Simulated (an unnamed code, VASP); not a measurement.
## ScGeH in VASP and in the unnamed code

File INCAR:

```
SYSTEM = ScGeH
ALGO = Normal
EDIFF = 1E-6
EDIFFG = -0.01
ENCUT = 600
GGA = PE
IBRION = 2
ISIF = 3
ISMEAR = 0
LASPH = .TRUE.
LCHARG = .FALSE.
LREAL = .FALSE.
LWAVE = .FALSE.
NELM = 100
NSW = 100
PREC = Accurate
SIGMA = 0.1
```

The input KPOINTS:

```
k-points
0
G
  12 12 6
  0 0 0
```

POSCAR

```
ScGeH
1.0
    3.8062233200      0.0000000000      0.0000000000
   -1.9031116600      3.2962860900      0.0000000000
    0.0000000000      0.0000000000      6.8511525400
Sc Ge H
2 2 2
Direct
    0.0000000000      0.0000000000      0.5000000000
    0.0000000000      0.0000000000      0.0000000000
    0.6666666700      0.3333333300      0.2500000000
    0.3333333300      0.6666666700      0.7500000000
    0.3333333300      0.6666666700      0.2500000000
    0.6666666700      0.3333333300      0.7500000000
```

Input for the unnamed code:

```yaml
crystal:
  lattice:
    - [3.80622332, 0.0, 0.0]
    - [-1.90311166, 3.29628609, 0.0]
    - [0.0, 0.0, 6.85115254]
  atoms:
    - { symbol: Sc, position: [0.0, 0.0, 0.5] }
    - { symbol: Sc, position: [0.0, 0.0, 0.0] }
    - { symbol: Ge, position: [0.66666667, 0.33333333, 0.25] }
    - { symbol: Ge, position: [0.33333333, 0.66666667, 0.75] }
    - { symbol: H, position: [0.33333333, 0.66666667, 0.25] }
    - { symbol: H, position: [0.66666667, 0.33333333, 0.75] }
basis:
  ecutwfc: 420
kpoints:
  mp_grid: { grid: [12, 12, 6] }
hamiltonian:
  xc: pbe
scf:
  occupations: { method: gaussian, width: 0.1 }
output:
  forces: true
  stress: true
  eigenvalues: true
  write_density: true
  write_potential: true
  elf: true
  volumetric_format: npy
relax:
  adjacent_minimum: "off"
  f_tol: 0.01
  max_steps: 80
  cell: { stress_tol: 0.05 }
```

Change from the starting cell: species swapped into the CeAsPd type (P6_3/mmc, No. 194).

Alike in both runs: task relaxation of cell and atoms; functional PBE; k mesh 12 × 12 × 6; occupations gaussian, width 0.1 eV; no spin polarisation.

|  | VASP | unnamed code |
| --- | --- | --- |
| version | VASP 6.6.1 | unnamed code |
| potentials or method | VASP PAW PBE potentials, release 64 (Sc_sv, Ge_d, H) | scalar-relativistic, plane waves, PAW |
| plane-wave cutoff (eV) | 600 | 420 |
| valence electrons in the cell | 52 | 52 |

|  | VASP | unnamed code | unnamed code less VASP |
| --- | --- | --- | --- |
| gap on the k mesh at the Fermi level, each at its own relaxed structure (eV) | none | none | - |
| relaxed volume (Å³/atom) | 14.47 | 14.44 | -0.034 |
| relaxed length of the cell vector where the two differ most in proportion (Å) | 3.759 | 3.756 | -0.0032 |

A gap of «none» marks a metal or a gap that the smearing closes.

How long it took:

|  | VASP | unnamed code |
| --- | --- | --- |
| wall time | not given | 54 s |
| run on | 1 core | 1 thread |
| processor | Intel Xeon 6975P-C (Granite Rapids) | Arm Neoverse V1 |
| launch command | `mpirun -np 1 vasp_std > vasp.out` | `dft run input.yaml --threads 1 --pin off --max-ram 2048MiB --backend cpu --events-out ev --progress --plain --runs-dir out` |

Each time is that of a single run on a shared host, so it is rough. The unnamed code's time covers its whole relaxation, of 4 steps. The unnamed code was a development build. These times show the scale of the cost.
